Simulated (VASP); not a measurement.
Set up this calculation in VASP 6.6.1, as the native input.

```
Task                   : single point
Functional             : PBE
Potentials or basis    : VASP PAW PBE potentials, release 64 (Ba_sv, Ti_sv, O)
Cutoff                 : 520 eV
k mesh                 : 8 × 8 × 8
Occupations            : gaussian, width 0.05 eV
Spin                   : no spin polarisation
Dipole correction      : no
Further INCAR settings : ALGO = Normal; EDIFF = 1e-07; NBANDS = 28
```

The structure of BaTiO3 lies in POSCAR:

```
BaTiO3
1.0
    4.0192501416      0.0000000000      0.0000000000
    0.0000000000      4.0192501416      0.0000000000
    0.0000000000      0.0000000000      4.0192501416
Ba Ti O
1 1 3
Direct
    0.4648139948      0.5351860052      0.5000000000
    0.0000000000      0.0000000000      0.0000000000
    0.5000000000      0.0000000000      0.0000000000
    0.0000000000      0.5000000000      0.0000000000
    0.0000000000      0.0000000000      0.5000000000
```

This cell differs from its parent crystal: all Ba atoms moved -0.200 Å, as atom 1 along Cartesian [1 -1 0].

These files were run (other wordings do the same):

INCAR

```
  ALGO = Normal
  EDIFF = 1E-7
  ENCUT = 520
  GGA = PE
  ISIF = 2
  ISMEAR = 0
  LASPH = True
  LCHARG = False
  LREAL = False
  LWAVE = False
  NBANDS = 28
  NELM = 60
  PREC = Accurate
  SIGMA = 0.05
```

KPOINTS

```
k-points
0
Gamma
  8 8 8
```

Potentials or basis: VASP PAW PBE potentials, release 64 (Ba_sv, Ti_sv, O).

The run is started by

```console
$ cat potpaw_PBE.64/Ba_sv/POTCAR potpaw_PBE.64/Ti_sv/POTCAR potpaw_PBE.64/O/POTCAR > POTCAR
$ mpirun -np 1 vasp_std > vasp.out
```

Results of the run:

| Quantity | Value |
| --- | --- |
| Pressure | 2.9 GPa |
| Largest force | 1.350 eV/Å |
| Band gap on the k mesh | 1.71 eV (least direct gap 1.85 eV) |

Caveat: the cell differs from its parent crystal (all Ba atoms moved -0.200 Å, as atom 1 along Cartesian [1 -1 0]); spin-orbit coupling is left out, which moves the levels of the heavy elements; forces of over 1 eV/Å act on the atoms, so gaps and moduli don't describe the material at rest.

Run time: 85 s on 1 thread of Intel(R) Xeon(R) 6975P-C (Granite Rapids), with other jobs on the host, peak memory 0.3 GiB.
